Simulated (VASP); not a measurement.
Here is a VASP 6.6.1 calculation.

The input INCAR:

```
SYSTEM = Sc
PREC = Accurate ; ENCUT = 500
EDIFF = 1E-6 ; ISMEAR = 0
SIGMA = 0.1 ; LREAL = .False.
LASPH = .True. ; NELM = 120
ALGO = Normal ; ISIF = 2
LWAVE = .False. ; LCHARG = .True.
GGA = PE ; LELF = .True.
LVHAR = .True. ; NBANDS = 18
GGA_COMPAT = .False.
```

File KPOINTS:

```
Automatic mesh
0
Gamma
  15 15 8
  0 0 0
```

The input POSCAR:

```
Sc
1.0
    3.3194995717      0.0000000000      0.0000000000
   -1.6597497858      2.8747709569      0.0000000000
    0.0000000000      0.0000000000      5.1626332655
Sc
2
Direct
    0.3333333333      0.6666666667      0.2500000000
    0.6666666667      0.3333333333      0.7500000000
```

Potentials or basis: VASP PAW PBE potentials, release 64 (Sc_sv).

Run with:

```bash
$ cat potpaw_PBE.64/Sc_sv/POTCAR > POTCAR
$ mpirun -np 1 vasp_std > vasp.out
```

(1) Estimate the pressure.

(2) Predict the band gap on the k mesh.

Results:

(1) 0.0 GPa.

(2) zero (bands 11 and 12 overlap by 1.49 eV).

The PBE single point behind this (2 atoms in its input) needed 64 s of wall time on one MPI rank of Intel Xeon (Emerald Rapids). The host was shared, so the time is rough.
